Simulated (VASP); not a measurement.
Y: single point with r2SCAN

Y:

```
Y
1.0
     0.00000    3.48034    3.48034
     3.48034    0.00000    3.48034
     3.48034    3.48034    0.00000
Y
2
Direct
  0.00000 0.00000 0.00000
  0.25000 0.25000 0.25000
```

This isn't the form of Y at room conditions, which is hcp.

| Property | Result |
| --- | --- |
| Program | VASP 6.6.1 |
| Task | single point |
| Functional | r2SCAN |
| Potentials or basis | VASP PAW PBE potentials, release 64 (Y_sv) |
| Cutoff | 520 eV |
| k mesh | 11 × 11 × 11 |
| Occupations | gaussian, width 0.05 eV |
| Spin | no spin polarisation |
| Dipole correction | no |
| Further INCAR settings | ALGO = Normal; EDIFF = 1e-06; NBANDS = 18 |

The pressure is -0.1 GPa. The band gap on the k mesh is zero (bands 11 and 12 overlap by 0.71 eV).

Levels at points of the mesh, in eV from the Fermi level:
| k point | band 9 | band 10 | band 11 | band 12 | band 13 | band 14 |
| --- | --- | --- | --- | --- | --- | --- |
| (0.00, 0.00, 0.00) | -3.89 | -0.11 | -0.11 | 0.59 | 0.59 | 0.59 |

Run time: 4.9 min on 1 thread of AMD EPYC 9R45 96-Core Processor (Zen 5), with other jobs on the host, peak memory 0.28 GiB.

Caveat: the PAW data sets were made with another functional, which shifts forces and pressure a little.
